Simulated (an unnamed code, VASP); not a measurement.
Two plane-wave programs on AlW3

File INCAR:

```
SYSTEM = AlW3
PREC = Accurate
ENCUT = 600
EDIFF = 1E-6
ISMEAR = 0
SIGMA = 0.1
LREAL = .FALSE.
LASPH = .TRUE.
NELM = 100
ALGO = Fast
ISIF = 3
LWAVE = .FALSE.
LCHARG = .FALSE.
GGA = PE
IBRION = 2
NSW = 90
EDIFFG = -0.04
```

File KPOINTS:

```
Automatic mesh
0
G
  6 6 2
  0 0 0
```

Contents of POSCAR:

```
AlW3
1.0
    3.2262187500      0.0000000000      0.0000000000
    0.0000000000      3.2262187500      0.0000000000
    0.0000000000      0.0000000000      8.1745722000
Al W
1 3
Direct
    0.0000000000      0.0000000000      0.0000000000
    0.5000000000      0.5000000000      0.7661913000
    0.0000000000      0.0000000000      0.5000000000
    0.5000000000      0.5000000000      0.2338087000
```

Input for the unnamed code:

```yaml
crystal:
  lattice:
    - [3.22621875, 0.0, 0.0]
    - [0.0, 3.22621875, 0.0]
    - [0.0, 0.0, 8.1745722]
  atoms:
    - { symbol: Al, position: [0.0, 0.0, 0.0] }
    - { symbol: W, position: [0.5, 0.5, 0.7661913] }
    - { symbol: W, position: [0.0, 0.0, 0.5] }
    - { symbol: W, position: [0.5, 0.5, 0.2338087] }
basis:
  ecutwfc: 420
kpoints:
  mp_grid: { grid: [6, 6, 2] }
hamiltonian:
  xc: pbe
scf:
  occupations: { method: gaussian, width: 0.1 }
  lower_state_search: "off"
output:
  forces: true
  stress: true
  eigenvalues: true
relax:
  adjacent_minimum: "off"
  f_tol: 0.04
  max_steps: 70
  cell: { stress_tol: 0.4 }
```

Change from the starting cell: species swapped into the Tb3Mg type (P4/mmm, No. 123).

Alike in both runs: task relaxation of cell and atoms; functional PBE; k mesh 6 × 6 × 2; occupations gaussian, width 0.1 eV; no spin polarisation.

|  | VASP | unnamed code |
| --- | --- | --- |
| version | VASP 6.6.1 | unnamed code |
| potentials or method | VASP PAW PBE potentials, release 64 (Al, W_sv), cutoff 600 eV | scalar-relativistic, plane waves, PAW |
| valence electrons in the cell | 45 | 45 |

```csv
,VASP,unnamed code,unnamed code less VASP
"gap on the k mesh at the Fermi level, each at its own relaxed structure (eV)",none,none,-
relaxed volume (Å³/atom),15.89,15.82,-0.073
relaxed cell length with the largest relative difference (Å),8.539,5.791,-2.7476
```

A gap of «none» marks a metal or a gap that the smearing closes. One of these differences is far larger than is usual between the two programs; its cause wasn't traced.

The k mesh is coarse, so the values compare programs but aren't converged. Neither program's run includes spin-orbit coupling. Noted on VASP's run: the volume moved by over 15 %.

Cost of the runs:

|  | unnamed code | VASP |
| --- | --- | --- |
| wall time | 42 s | not given |
| run on | 1 thread | 1 core |
| processor | Intel Xeon Platinum 8259CL (Skylake/Cascade Lake) | Intel Xeon 6975P-C (Granite Rapids) |
| launch command | `dft run input.yaml --threads 1 --pin off --max-ram 2560MiB --backend cpu --events-out ev --progress --plain --runs-dir out` | `mpirun -np 1 vasp_std > vasp.out` |

Each time is that of a single run on a host shared with other jobs, which can slow it. The unnamed code's time covers its whole relaxation, of 13 steps. The unnamed code was a development build.
